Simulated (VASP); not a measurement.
HfC: single point with PBEsol

Crystal: HfC.

```xyz
2
Lattice="3.2043 0.0000 -0.0320 -1.6021 2.7750 0.0160 -0.0288 0.0000 2.8839" Properties=species:S:1:pos:R:3 pbc="T T T"
Hf    0.0000    0.0000    0.0000
C     1.5877    0.9250    1.4259
```

```
Program             : VASP 6.6.1
Task                : single point
Functional          : PBEsol
Potentials or basis : VASP PAW PBE potentials, release 64 (Hf_pv, C)
Cutoff              : 520 eV
k mesh              : 12 × 12 × 10
Occupations         : gaussian, width 0.05 eV
Spin                : no spin polarisation
```

The pressure is -0.6 GPa and the band gap on the k mesh is zero (bands 7 and 8 overlap by 0.06 eV).

Stress tensor (GPa, compression positive):
```
-0.50  0.00 -1.47
 0.00 -0.32  0.00
-1.47  0.00 -0.90
```

Levels at points of the mesh, in eV from the Fermi level:
| k point | band 3 | band 4 | band 5 | band 6 | band 7 | band 8 | band 9 | band 10 | band 11 | band 12 |
| --- | --- | --- | --- | --- | --- | --- | --- | --- | --- | --- |
| (0.00, 0.00, 0.00) | -29.14 | -11.98 | -1.60 | -1.60 | -1.21 | 1.77 | 5.08 | 6.43 | 6.44 | 7.02 |
| (0.50, 0.00, 0.00) | -29.06 | -9.36 | -4.90 | -0.91 | -0.45 | 0.36 | 5.68 | 6.01 | 6.52 | 8.38 |
| (0.00, 0.50, 0.00) | -29.06 | -9.36 | -4.90 | -0.89 | -0.48 | 0.36 | 5.63 | 6.05 | 6.52 | 8.39 |
| (0.00, 0.00, 0.50) | -29.45 | -8.35 | -6.14 | -0.42 | -0.42 | 2.17 | 2.18 | 5.42 | 5.44 | 6.34 |
| (0.50, 0.00, 0.50) | -29.58 | -9.16 | -3.99 | -2.33 | -2.29 | 1.81 | 6.71 | 7.33 | 8.20 | 9.99 |
| (0.00, 0.50, 0.50) | -29.58 | -9.16 | -3.99 | -2.33 | -2.29 | 1.80 | 6.71 | 7.33 | 8.19 | 9.98 |

Run time: 72 s on 1 thread of Intel(R) Xeon(R) Platinum 8259CL CPU @ 2.50GHz (Skylake/Cascade Lake) (shared host), peak memory 0.26 GiB.

Caveat: the PAW data sets were made with another functional, which shifts forces and pressure a little; spin-orbit coupling is left out, which moves the levels of the heavy elements.
